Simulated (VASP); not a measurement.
**Si18N24F (a cell with a defect): single point with PBEsol**

The system is Si18N24F (a cell with a defect).

```
Si N F
1.0
     7.62472    0.00000    0.00000
    -3.81236    6.60320    0.00000
     0.00000    0.00000    8.73130
Si N F
18 24 1
Direct
  0.17193 0.76926 0.08455
  0.17277 0.76155 0.41834
  0.17188 0.76917 0.75151
  0.23407 0.40641 0.08345
  0.20895 0.36254 0.41668
  0.23403 0.40572 0.74996
  0.59540 0.82902 0.08406
  0.58813 0.82000 0.41740
  0.59513 0.82868 0.75116
  0.82291 0.23275 0.24904
  0.82359 0.23240 0.58557
  0.82974 0.23403 0.91719
  0.76827 0.59692 0.25091
  0.76926 0.59852 0.58479
  0.76912 0.59758 0.91761
  0.40852 0.17430 0.24842
  0.40818 0.17370 0.58562
  0.40741 0.17531 0.91715
  0.33305 0.66791 0.08368
  0.32540 0.64935 0.41887
  0.33260 0.66723 0.75194
  0.66704 0.33626 0.24536
  0.66810 0.33681 0.58933
  0.66951 0.33622 0.91641
  0.33183 0.03065 0.08279
  0.34636 0.02880 0.41720
  0.33255 0.03053 0.75168
  0.97211 0.29869 0.08469
  0.96123 0.32235 0.41762
  0.97213 0.29851 0.74972
  0.70204 0.67444 0.08388
  0.69803 0.66815 0.41778
  0.70137 0.67413 0.75152
  0.66351 0.96955 0.25162
  0.66333 0.96940 0.58298
  0.66768 0.97234 0.91730
  0.03007 0.70112 0.25127
  0.03011 0.70212 0.58516
  0.02936 0.69989 0.91806
  0.31658 0.34233 0.24585
  0.31467 0.33974 0.58746
  0.30445 0.33365 0.91682
  0.05654 0.08208 0.41314
```

```yaml
Program: VASP 6.6.1
Task: single point
Functional: PBEsol
Potentials_or_basis: VASP PAW PBE potentials, release 64 (Si, N, F)
Cutoff: 520 eV
k_mesh: 1 × 1 × 1, shifted
Occupations: fermi-dirac, width 0.05 eV
Spin: no spin polarisation
```

```
Largest force : 0.357 eV/Å
```

Forces on the atoms (eV/Å):
```
Si   0.255  0.140 -0.101
Si   0.275  0.086 -0.067
Si   0.287  0.171  0.125
Si   0.191  0.107 -0.002
Si   0.207  0.163 -0.002
Si   0.155  0.095  0.047
Si  -0.078 -0.081 -0.078
Si  -0.111  0.006  0.018
Si  -0.133 -0.031 -0.035
Si  -0.033 -0.141 -0.007
Si  -0.199 -0.142  0.069
Si  -0.091 -0.144 -0.015
Si  -0.222  0.011 -0.049
Si  -0.250 -0.213  0.005
Si  -0.177 -0.026  0.013
Si  -0.099 -0.003 -0.008
Si   0.097  0.097  0.090
Si   0.018  0.035 -0.020
N   -0.092  0.075  0.031
N    0.007  0.064 -0.065
N   -0.065  0.100 -0.089
N    0.148 -0.023 -0.014
N   -0.014 -0.052  0.009
N    0.020 -0.069  0.050
N   -0.047 -0.200  0.030
N   -0.088 -0.220 -0.018
N   -0.068 -0.232 -0.004
N   -0.140 -0.015  0.034
N   -0.157  0.027 -0.098
N   -0.083 -0.005  0.007
N    0.063 -0.004  0.016
N    0.126  0.025 -0.023
N    0.086  0.011 -0.009
N    0.037  0.149  0.097
N    0.074  0.132 -0.001
N    0.065  0.136  0.054
N    0.086 -0.009  0.033
N    0.132  0.021 -0.093
N    0.073  0.007 -0.038
N   -0.039 -0.064  0.024
N   -0.116 -0.046  0.021
N   -0.063 -0.011  0.019
F   -0.035  0.072  0.046
```

Levels at points of the mesh, in eV from the Fermi level:
| k point | band 96 | band 97 | band 98 | band 99 | band 100 | band 101 | band 102 | band 103 |
| --- | --- | --- | --- | --- | --- | --- | --- | --- |
| (0.25, 0.25, 0.25) | -0.39 | -0.20 | -0.12 | -0.09 | 0.02 | 5.21 | 5.41 | 5.48 |

Run time: 28 min on 1 thread of Intel Xeon 8259CL (shared host), peak memory 0.66 GiB.

Caveat: the cell carries a net charge on a neutralising background, which shifts energy and pressure; the cell is charged against a uniform background, so pressure and absolute levels hang on convention; the PAW data sets were made with another functional, which shifts forces and pressure a little.
